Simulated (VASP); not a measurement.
TiSe: relaxation of cell and atoms with PBE

TiSe:

```
CELL_PARAMETERS angstrom
3.30148 0.00000 0.00000
0.00000 3.30148 0.00000
0.00000 0.00000 3.30148
ATOMIC_POSITIONS crystal
Ti 0.00000 0.00000 0.00000
Se 0.50000 0.50000 0.50000
```

The cell was generated, and may not be a known phase.

```json
{"Program": "VASP 6.6.1", "Task": "relaxation of cell and atoms", "Functional": "PBE", "Potentials or basis": "VASP PAW PBE potentials, release 64 (Ti_sv, Se)", "Cutoff": "600 eV", "k mesh": "6 × 6 × 6", "Occupations": "gaussian, width 0.1 eV", "Spin": "collinear spin", "Starting moments": "[1.0, 0.0] μB", "Dipole correction": "no", "Further INCAR settings": "ALGO = Normal; EDIFF = 1e-06; IBRION = 2; EDIFFG = -0.04; NSW = 90; ISIF = 3"}
```

* Relaxed volume: 16.48 Å³/atom
* Relaxed cell: a = 3.206 Å, b = 3.206 Å, c = 3.206 Å, α = 90.00°, β = 90.00°, γ = 90.00°
* Space group after relaxing (to 0.1 Å): Pm-3m (No. 221)
* Energy gained by relaxing: 43.3 meV/atom
* Ionic steps: 3
* Pressure after relaxing: 0.0 GPa
* Band gap on the k mesh: zero (filled and empty bands overlap)
* Net moment: 0.00 μB per cell
* Valence electrons inside the program's atomic spheres: Ti 10.19; Se 3.92

The path:
```
step  energy change (eV)  largest force (eV/Å)  pressure (GPa)  volume (Å³)
   1              0.0000                0.0000           -8.43        35.99
   2             -0.0527                0.0000            6.81        31.28
   3             -0.0866                0.0000            0.01        32.96
```

Final structure:
```cif
data_structure
_symmetry_space_group_name_H-M 'P 1'
_symmetry_Int_Tables_number 1
_cell_length_a 3.2062
_cell_length_b 3.2062
_cell_length_c 3.2062
_cell_angle_alpha 90.000
_cell_angle_beta 90.000
_cell_angle_gamma 90.000
_cell_volume 32.96
loop_
_atom_site_label
_atom_site_type_symbol
_atom_site_fract_x
_atom_site_fract_y
_atom_site_fract_z
_atom_site_occupancy
Ti1 Ti 0.00000 0.00000 0.00000 1
Se1 Se 0.50000 0.50000 0.50000 1
```

Levels at points of the mesh, in eV from the Fermi level:
Spin up:
```tsv
k point	band 6	band 7	band 8	band 9	band 10	band 11	band 12	band 13
(0.00, 0.00, 0.00)	-2.02	-2.02	-1.89	-1.89	-1.89	1.10	1.10	1.10
(0.50, 0.00, 0.00)	-8.14	-2.73	-2.73	-1.19	1.28	1.80	3.35	3.35
(0.50, 0.50, 0.00)	-6.18	-6.18	-2.07	-0.26	0.04	0.04	0.73	1.96
(0.50, 0.50, 0.50)	-6.44	-6.44	-6.44	2.02	2.02	2.18	2.18	2.18
```
Spin down:
```
           k point  band 7  band 8  band 9  band 10  band 11  band 12
(0.00, 0.00, 0.00)   -2.02   -1.89   -1.89    -1.89     1.10     1.10
(0.50, 0.00, 0.00)   -2.73   -2.73   -1.19     1.28     1.80     3.35
(0.50, 0.50, 0.00)   -6.18   -2.07   -0.26     0.04     0.04     0.73
(0.50, 0.50, 0.50)   -6.44   -6.44    2.02     2.02     2.18     2.18
```

Wall time 100 s on 1 thread of Intel Xeon 8259CL (shared host), peak memory 0.19 GiB.
